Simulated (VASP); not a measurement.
# Zn2SiN2 (P6/mmm) in VASP: a series of runs

Runs on Zn2SiN2. Level: PBE. Tasks: single point.

All numbers are computed with VASP 6.6.1; they aren't measurements. Logs are shortened: lines on timing, memory, paths and dates and some standing lists are left out, and cuts for length are marked.

### Step 1. The cell of the first run

It takes space group P6/mmm (No. 191, hexagonal). Conventional cell: a = 4.105 Å, b = 4.105 Å, c = 4.804 Å, α = 90.00°, β = 90.00°, γ = 120.00°. Within 3.1 Å of Zn (site symmetry -6m2) lie 3 Si at 2.37 Å and 3 Zn at 2.37 Å and 2 N at 2.40 Å. Si (site symmetry 6/mmm) has 6 Zn at 2.37 Å within 3.1 Å. Within 3.1 Å of N (site symmetry -6m2) lie 3 N at 2.37 Å and 2 Zn at 2.40 Å.

The cell was generated, and may not be a known phase.

### Step 2. Single point, PBE

INCAR

```
PREC = Accurate
ENCUT = 600
EDIFF = 1E-6
ISMEAR = 0
SIGMA = 0.1
LREAL = F
LASPH = T
NELM = 120
ALGO = Normal
ISIF = 2
LWAVE = F
LCHARG = F
GGA = PE
NBANDS = 27
GGA_COMPAT = F
```

KPOINTS

```
regular mesh
0
Gamma
  6 6 4
```

POSCAR

```
Zn2SiN2
1.0
    4.1052108200      0.0000000000      0.0000000000
   -2.0526054100      3.5552168600      0.0000000000
    0.0000000000      0.0000000000      4.8041709500
Zn Si N
2 1 2
Direct
    0.3333333300      0.6666666700      0.5000000000
    0.6666666700      0.3333333300      0.5000000000
    0.0000000000      0.0000000000      0.5000000000
    0.3333333300      0.6666666700      0.0000000000
    0.6666666700      0.3333333300      0.0000000000
```

Potentials or basis: VASP PAW PBE potentials, release 64 (Zn, Si, N).

Started as:

```
cat potpaw_PBE.64/Zn/POTCAR potpaw_PBE.64/Si/POTCAR potpaw_PBE.64/N/POTCAR > POTCAR
mpirun -np 1 vasp_std > vasp.out
```

OUTCAR:

```text
PREC = Accurate
   ENCUT = 600
   EDIFF = 1E-6
   ISMEAR = 0
   LREAL = F
   LASPH = T
   NELM = 120
   ISIF = 2
   GGA = PE

 ion  position               nearest neighbor table
   1  0.333  0.667  0.500-   3 2.37   2 2.37   2 2.37   3 2.37   3 2.37   2 2.37   4 2.40   4 2.40

   2  0.667  0.333  0.500-   3 2.37   1 2.37   1 2.37   3 2.37   3 2.37   1 2.37   5 2.40   5 2.40

   3  0.000  0.000  0.500-   1 2.37   2 2.37   2 2.37   1 2.37   2 2.37   1 2.37
   4  0.333  0.667  0.000-   1 2.40   1 2.40
   5  0.667  0.333  0.000-   2 2.40   2 2.40

  LATTYP: Found a hexagonal cell.
 ALAT       =     4.1052108200
 C/A-ratio  =     1.1702616895

  Lattice vectors:

 A1 = (   4.1052108200,   0.0000000000,   0.0000000000)
 A2 = (  -2.0526054100,   3.5552168600,   0.0000000000)
 A3 = (   0.0000000000,   0.0000000000,   4.8041709500)

Analysis of symmetry for initial positions (statically):
=====================================================================
 Subroutine PRICEL returns:
 Original cell was already a primitive cell.

 Routine SETGRP: Setting up the symmetry group for a
 hexagonal supercell.

 Subroutine GETGRP returns: Found 24 space group operations
 (whereof 24 operations were pure point group operations)
 out of a pool of 24 trial point group operations.

The static configuration has the point symmetry D_6h.

Analysis of symmetry for dynamics (positions and initial velocities):
=====================================================================
 Subroutine PRICEL returns:
 Original cell was already a primitive cell.

 Routine SETGRP: Setting up the symmetry group for a
 hexagonal supercell.

 Subroutine GETGRP returns: Found 24 space group operations
 (whereof 24 operations were pure point group operations)
 out of a pool of 24 trial point group operations.

The dynamic configuration has the point symmetry D_6h.

 Subroutine INISYM returns: Found 24 space group operations
 (whereof 24 operations are pure point group operations),
 and found     1 'primitive' translations

----------------------------------------------------------------------------------------

                                     Primitive cell

  volume of cell :      70.1165

  direct lattice vectors                    reciprocal lattice vectors
     4.105210820  0.000000000  0.000000000     0.243592849  0.140638397  0.000000000
    -2.052605410  3.555216860  0.000000000     0.000000000  0.281276794  0.000000000
     0.000000000  0.000000000  4.804170950     0.000000000  0.000000000  0.208152460

  length of vectors
     4.105210820  4.105210822  4.804170950     0.281276794  0.281276794  0.208152460

  position of ions in fractional coordinates (direct lattice)
     0.333333330  0.666666670  0.500000000
     0.666666670  0.333333330  0.500000000
     0.000000000  0.000000000  0.500000000
     0.333333330  0.666666670  0.000000000
     0.666666670  0.333333330  0.000000000

  ion indices of the primitive-cell ions
   primitive index   ion index
                 1           1
                 2           2
                 3           3
                 4           4
                 5           5

----------------------------------------------------------------------------------------

 KPOINTS: regular mesh

Automatic generation of k-mesh.
 Grid dimensions read from file:
 generate k-points for:    6    6    4

 Generating k-lattice:

  Cartesian coordinates                     Fractional coordinates (reciprocal lattice)
     0.040598808  0.023439733  0.000000000     0.166666667 -0.000000000  0.000000000
     0.000000000  0.046879466  0.000000000     0.000000000  0.166666667  0.000000000
     0.000000000  0.000000000  0.052038115     0.000000000  0.000000000  0.250000000

  Length of vectors
     0.046879466  0.046879466  0.052038115

  Shift w.r.t. Gamma in fractional coordinates (k-lattice)
     0.000000000  0.000000000  0.000000000

 Subroutine IBZKPT returns following result:
 ===========================================

 Found     21 irreducible k-points:

 Following reciprocal coordinates:
            Coordinates               Weight
  0.000000  0.000000  0.000000      1.000000
  0.166667 -0.000000  0.000000      6.000000
  0.333333 -0.000000  0.000000      6.000000
  0.500000 -0.000000  0.000000      3.000000
  0.166667  0.166667  0.000000      6.000000
  0.333333  0.166667  0.000000     12.000000
[... 13 lines left out ...]
  0.333333  0.166667  0.500000     12.000000
  0.333333  0.333333  0.500000      2.000000
   k-points           NKPTS =     21   k-points in BZ     NKDIM =     21   number of bands    NBANDS=     27
   number of dos      NEDOS =    301   number of ions     NIONS =      5
   total plane-waves  NPLWV =  51840
   dimension x,y,z NGX =    36 NGY =   36 NGZ =   40
   dimension x,y,z NGXF=    72 NGYF=   72 NGZF=   80
   ions per type =               2   1   2
   NGX,Y,Z   is equivalent  to a cutoff of  14.58, 14.58, 13.84 a.u.
   NGXF,Y,Z  is equivalent  to a cutoff of  29.16, 29.16, 27.68 a.u.
 SYSTEM =  unknown system
   PREC   = accura    normal or accurate (medium, high low for compatibility)
   ISTART =      0    job   : 0-new  1-cont  2-samecut
   ICHARG =      2    charge: 1-file 2-atom 10-const
   ISPIN  =      1    spin polarized calculation?
   LNONCOLLINEAR =      F non collinear calculations
   LSORBIT =      F    spin-orbit coupling
   LASPH  =      T    aspherical Exc in radial PAW
   ENCUT  =  600.0 eV  44.10 Ry    6.64 a.u.   8.20  8.20  9.60*2*pi/ulx,y,z
   NELM   =    120;   NELMIN=  2; NELMDL= -5     # of ELM steps
   EDIFF  = 0.1E-05   stopping-criterion for ELM
   LREAL  =      F    real-space projection
   EDIFFG = 0.1E-04   stopping-criterion for IOM
   NSW    =      0    number of steps for IOM
   IBRION =     -1    ionic relax: 0-MD 1-quasi-New 2-CG
   NFREE  =      0    steps in history (QN), initial steepest desc. (CG)
   ISIF   =      2    stress and relaxation
   ISYM   =      2    0-nonsym 1-usesym 2-fastsym
   POTIM  = 0.5000    time-step for ionic-motion
   TEBEG  =    0.0;   TEEND  =   0.0 temperature during run
   PSTRESS=    0.0 pullay stress
   NELECT =      38.0000    total number of electrons
   NUPDOWN=      -1.0000    fix difference up-down
   EMIN   =  10.00;   EMAX   =-10.00  energy-range for DOS
   EFERMI =   0.00;   METHOD = LEGACY
   ISMEAR =     0;   SIGMA  =   0.10  broadening in eV -4-tet -1-fermi 0-gaus
   EFERMI_NEDOS =   21; number of points for ismear=-14 and -15
   IALGO  =     38    algorithm
   IMIX   =      4    mixing-type and parameters
     AMIX     =   0.40;   BMIX     =  1.00
     AMIX_MAG =   1.60;   BMIX_MAG =  1.00
  volume/ion in A,a.u.               =      14.02        94.63
  Fermi-wavevector in a.u.,A,eV,Ry     =   1.334738  2.522289 24.239126  1.781526
  Thomas-Fermi vector in A             =   2.463496
   LORBIT       =      0    0 simple, 1 ext, 2 COOP (PROOUT), +10 PAW based schemes
   GGA     = PE    functional components
   LHFCALC =     F    Hartree Fock is set to
   AEXX    =    0.0000 exact exchange contribution
   IVDW    =     0    specifies the selected vdW correction
   LEPSILON=     F    determine dielectric tensor
   LRPA    =     F    only Hartree local field effects (RPA)
 non-spin polarized calculation
 Gauss-broadening in eV      SIGMA  =   0.10
  energy-cutoff  :      600.00
  volume of cell :       70.12
 maximum number of plane-waves:      2360
 NGX is ok and might be reduce to    36

 number of electron      38.0000001 magnetization

 Free energy of the ion-electron system (eV)
  ---------------------------------------------------
  ext. energy  EPLUGINS =         0.00000000
  ---------------------------------------------------
  free energy    TOTEN  =       -14.95718234 eV

  energy without entropy =      -14.94564126  energy(sigma->0) =      -14.95141180

 E-fermi :   3.2666     XC(G=0): -10.6169

 val. band max:        3.2410011347   @ k =   0.0000   0.0000   0.2500
 cond. band min:       3.3337444281   @ k =   0.3333   0.1667   0.5000
 fundamental gap:      0.0927432934
 Fermi energy:         3.2665819352

 k-point     1 :       0.0000    0.0000    0.0000
  band No.  band energies     occupation
      1     -11.1791      2.00000
      2      -7.6993      2.00000
      3      -7.6804      2.00000
      4      -5.0869      2.00000
      5      -5.0869      2.00000
      6      -4.7484      2.00000
[... 19 lines left out ...]
     26       9.7396      0.00000
     27      11.3011      0.00000

 k-point     2 :       0.1667   -0.0000    0.0000
  band No.  band energies     occupation
      1     -10.9969      2.00000
      2      -7.9620      2.00000
      3      -7.4250      2.00000
      4      -5.3289      2.00000
      5      -5.1411      2.00000
      6      -4.6412      2.00000
[... 19 lines left out ...]
     26      11.1485      0.00000
     27      11.4890      0.00000

 k-point     3 :       0.3333   -0.0000    0.0000
  band No.  band energies     occupation
      1     -10.5111      2.00000
      2      -8.5948      2.00000
      3      -6.7719      2.00000
      4      -5.5833      2.00000
      5      -5.2002      2.00000
      6      -4.6557      2.00000
[... 19 lines left out ...]
     26      10.1104      0.00000
     27      11.5360      0.00000

 k-point     4 :       0.5000   -0.0000    0.0000
  band No.  band energies     occupation
      1     -10.0898      2.00000
      2      -9.0838      2.00000
      3      -6.3763      2.00000
      4      -5.4106      2.00000
      5      -5.2208      2.00000
      6      -4.9353      2.00000
[... 19 lines left out ...]
     26      11.3045      0.00000
     27      12.4136      0.00000

 k-point     5 :       0.1667    0.1667    0.0000
  band No.  band energies     occupation
      1     -10.6587      2.00000
      2      -8.4058      2.00000
      3      -6.9741      2.00000
      4      -5.5751      2.00000
      5      -5.1234      2.00000
      6      -4.6212      2.00000
[... 19 lines left out ...]
     26      10.3472      0.00000
     27      11.4487      0.00000

 k-point     6 :       0.3333    0.1667    0.0000
  band No.  band energies     occupation
      1     -10.1141      2.00000
      2      -9.0405      2.00000
      3      -6.4996      2.00000
      4      -5.4670      2.00000
      5      -5.1141      2.00000
      6      -4.6993      2.00000
[... 354 lines left out ...]
      1      -9.9158      2.00000
      2      -8.9096      2.00000
      3      -6.3841      2.00000
      4      -5.4882      2.00000
      5      -5.2203      2.00000
      6      -4.9199      2.00000
[... 19 lines left out ...]
     26      12.2568      0.00000
     27      12.5139      0.00000

 k-point    19 :       0.1667    0.1667    0.5000
  band No.  band energies     occupation
      1     -10.4083      2.00000
      2      -8.2682      2.00000
      3      -7.3236      2.00000
      4      -5.5790      2.00000
      5      -5.1220      2.00000
      6      -4.6732      2.00000
[... 19 lines left out ...]
     26      10.5535      0.00000
     27      11.3863      0.00000

 k-point    20 :       0.3333    0.1667    0.5000
  band No.  band energies     occupation
      1      -9.9268      2.00000
      2      -8.8899      2.00000
      3      -6.5354      2.00000
      4      -5.5323      2.00000
      5      -5.1144      2.00000
      6      -4.7679      2.00000
[... 19 lines left out ...]
     26      10.1137      0.00000
     27      12.7660      0.00000

 k-point    21 :       0.3333    0.3333    0.5000
  band No.  band energies     occupation
      1      -9.4265      2.00000
      2      -9.4265      2.00000
      3      -6.4472      2.00000
      4      -5.1377      2.00000
      5      -5.1377      2.00000
      6      -4.8396      2.00000
[... 19 lines left out ...]
     26       9.5091      0.00000
     27       9.5091      0.00000

------------------------ aborting loop because EDIFF is reached ----------------------------------------

  FORCE on cell =-STRESS in cart. coord.  units (eV):
  Direction    XX          YY          ZZ          XY          YZ          ZX
  --------------------------------------------------------------------------------------
  -------------------------------------------------------------------------------------
  Total        4.8842435      4.8842435     -7.1672982      0.0000000     -0.0000000      0.0000000
  in kB      111.6060849    111.6060850   -163.7744097      0.0000000     -0.0000000      0.0000000
  external PRESSURE =      19.8125867 kB  Pullay stress =       0.0000000 kB

 VOLUME and BASIS-vectors are now :
 -----------------------------------------------------------------------------
  energy-cutoff  :      600.00
  volume of cell :       70.12
      direct lattice vectors                 reciprocal lattice vectors
     4.105210820  0.000000000  0.000000000     0.243592849  0.140638397  0.000000000
    -2.052605410  3.555216860  0.000000000     0.000000000  0.281276794  0.000000000
     0.000000000  0.000000000  4.804170950     0.000000000  0.000000000  0.208152460

 POSITION                                       TOTAL-FORCE (eV/Angst)
 -----------------------------------------------------------------------------------
     -0.00000      2.37014      2.40209         0.000000      0.000000     -0.000000
      2.05261      1.18507      2.40209         0.000000     -0.000000      0.000000
      0.00000      0.00000      2.40209         0.000000      0.000000     -0.000000
     -0.00000      2.37014      0.00000        -0.000000      0.000000     -0.000000
      2.05261      1.18507      0.00000         0.000000     -0.000000      0.000000
 -----------------------------------------------------------------------------------
    total drift:                                0.000000     -0.000000      0.000000

  FREE ENERGIE OF THE ION-ELECTRON SYSTEM (eV)
  ---------------------------------------------------
  free  energy   TOTEN  =       -14.9571823360 eV

  energy  without entropy=      -14.9456412613  energy(sigma->0) =      -14.95141180
```

It took 98 s on 1 thread of Intel Xeon 8259CL, shared host; peak memory 0.24 GiB.

Results:

- Free energy: -14.9572 eV
- Pressure: 2.0 GPa
- Band gap on the k mesh: zero (bands 19 and 20 overlap by 0.82 eV)

Levels at points of the mesh, in eV from the Fermi level:
| k point | band 15 | band 16 | band 17 | band 18 | band 19 | band 20 | band 21 | band 22 | band 23 | band 24 |
| --- | --- | --- | --- | --- | --- | --- | --- | --- | --- | --- |
| (0.00, 0.00, 0.00) | -2.53 | -2.53 | -0.59 | -0.24 | -0.24 | 1.61 | 1.61 | 1.80 | 1.82 | 2.12 |
| (0.50, 0.00, 0.00) | -4.05 | -2.98 | -2.00 | -1.72 | -1.55 | 0.80 | 0.97 | 1.12 | 1.72 | 6.58 |
| (0.00, 0.00, 0.50) | -2.22 | -1.44 | -1.02 | -0.56 | 0.46 | 0.46 | 0.68 | 0.68 | 1.47 | 1.47 |
| (0.50, 0.00, 0.50) | -3.01 | -2.85 | -2.49 | -1.71 | 0.16 | 0.73 | 1.49 | 1.77 | 2.84 | 4.06 |

Caveat: the stress differs along the axes, from -16 to 11 GPa.

### Step 3. Single point, PBE

This run uses another cell than the first one, of 15.57 Å³/atom.

INCAR

```
PREC = Accurate
ENCUT = 600
EDIFF = 1E-6
ISMEAR = 0
SIGMA = 0.1
LREAL = False
LASPH = True
NELM = 120
ALGO = Normal
ISIF = 2
LWAVE = False
LCHARG = False
GGA = PE
NBANDS = 27
GGA_COMPAT = False
```

KPOINTS is that of step 2.

POSCAR

```
Zn2SiN2
1.0
    5.0126661610      0.0000000000      0.0000000000
   -2.5063330805      4.3410962361      0.0000000000
    0.0000000000      0.0000000000      3.5783423632
Zn Si N
2 1 2
Direct
    0.3333333333      0.6666666667      0.5000000000
    0.6666666667      0.3333333333      0.5000000000
    0.0000000000      0.0000000000      0.5000000000
    0.3333333333      0.6666666667      0.0000000000
    0.6666666667      0.3333333333      0.0000000000
```

Potentials or basis: VASP PAW PBE potentials, release 64 (Zn, Si, N).

Started as:

```
cat potpaw_PBE.64/Zn/POTCAR potpaw_PBE.64/Si/POTCAR potpaw_PBE.64/N/POTCAR > POTCAR
mpirun -np 1 vasp_std > vasp.out
```

It took 1.7 min on 1 thread of Intel Xeon 8259CL, shared host; peak memory 0.23 GiB.

It converged, with:

```yaml
Free_energy: -17.0550 eV
Pressure: 0.8 GPa
Band_gap_on_the_k_mesh: zero (bands 19 and 20 overlap by 0.78 eV)
```

Stress tensor (GPa, compression positive):
```
0.24 0.00 0.00
0.00 0.24 0.00
0.00 0.00 1.95
```

Levels at points of the mesh, in eV from the Fermi level:
| k point | band 15 | band 16 | band 17 | band 18 | band 19 | band 20 | band 21 | band 22 | band 23 | band 24 |
| --- | --- | --- | --- | --- | --- | --- | --- | --- | --- | --- |
| (0.00, 0.00, 0.00) | -3.19 | -3.19 | -2.93 | -2.12 | -2.12 | 1.46 | 1.46 | 1.60 | 3.00 | 4.82 |
| (0.50, 0.00, 0.00) | -3.54 | -3.24 | -2.10 | -1.64 | -0.50 | -0.09 | 0.91 | 2.46 | 2.78 | 5.96 |
| (0.00, 0.00, 0.50) | -2.63 | -1.22 | -1.22 | -1.08 | -0.01 | -0.01 | 0.01 | 0.01 | 1.99 | 1.99 |
| (0.50, 0.00, 0.50) | -3.46 | -2.32 | -1.56 | -1.44 | -0.07 | 0.52 | 0.66 | 1.79 | 4.95 | 6.78 |

Caveat: the k points lie up to 0.44 Å⁻¹ apart, too coarse for converged energies and pressures of a metal.

### Step 4. Single point, PBE

This run uses another cell than the first one, of 15.91 Å³/atom.

INCAR

```
ALGO = Normal
EDIFF = 1E-6
ENCUT = 600
GGA = PE
GGA_COMPAT = F
ISIF = 2
ISMEAR = 0
LASPH = T
LCHARG = F
LREAL = F
LWAVE = F
NBANDS = 27
NELM = 120
PREC = Accurate
SIGMA = 0.1
```

KPOINTS

```
k-points
0
Gamma
  6 6 6
```

Edit POSCAR of step 3 so:

```diff
@@ -2,5 +2,5 @@
 1.0
-    5.0126661610      0.0000000000      0.0000000000
-   -2.5063330805      4.3410962361      0.0000000000
-    0.0000000000      0.0000000000      3.5783423632
+    5.0895103906      0.0000000000      0.0000000000
+   -2.5447551953      4.4076452911      0.0000000000
+    0.0000000000      0.0000000000      3.5469731835
 Zn Si N
```

Started as:

```
cat potpaw_PBE.64/Zn/POTCAR potpaw_PBE.64/Si/POTCAR potpaw_PBE.64/N/POTCAR > POTCAR
mpirun -np 1 vasp_std > vasp.out
```

Run time: 2.4 min. Hardware: 1 thread of Intel Xeon 8259CL, shared host; peak memory 0.25 GiB.

The run converged. Its results:

| Item | Value |
| --- | --- |
| Free energy | -17.0681 eV |
| Pressure | 0.6 GPa |
| Band gap on the k mesh | zero (bands 19 and 20 overlap by 0.68 eV) |

Stress tensor (GPa, compression positive):
```
-0.01  0.00  0.00
 0.00 -0.01  0.00
 0.00  0.00  1.86
```

Levels at points of the mesh, in eV from the Fermi level:
```csv
k point,band 17,band 18,band 19,band 20,band 21,band 22
"(0.00, 0.00, 0.00)",-2.95,-2.11,-2.11,1.44,1.44,1.78
"(0.50, 0.00, 0.00)",-2.02,-1.66,-0.57,-0.03,0.98,2.66
"(0.00, 0.00, 0.50)",-1.10,-1.03,0.06,0.06,0.08,0.08
"(0.50, 0.00, 0.50)",-1.42,-1.24,-0.03,0.53,0.65,1.79
```

### Step 5. The runs side by side

| cell | k mesh | gap on the mesh (eV) | pressure (GPa) |
| --- | --- | --- | --- |
| a = 4.105, b = 4.105, c = 4.804 Å, angles 90.0, 90.0, 120.0°, 5 atoms | 6 × 6 × 4 | none | 2.0 |
| a = 5.013, b = 5.013, c = 3.578 Å, angles 90.0, 90.0, 120.0°, 5 atoms | 6 × 6 × 4 | none | 0.8 |
| a = 5.090, b = 5.090, c = 3.547 Å, angles 90.0, 90.0, 120.0°, 5 atoms | 6 × 6 × 6 | none | 0.6 |

Alike in all rows: task single point; level PBE; potentials or basis VASP PAW PBE potentials, release 64 (Zn, Si, N); no spin polarisation; cutoff (eV) 600; smearing gaussian 0.1 eV.

Caveats: some runs use coarse meshes; the stress differs along the axes, from -16 to 11 GPa (at least some runs).

Absolute energies hang on the potentials; compare differences alone.

The gap in the log of VASP goes by the Fermi energy; the results here count the filled bands.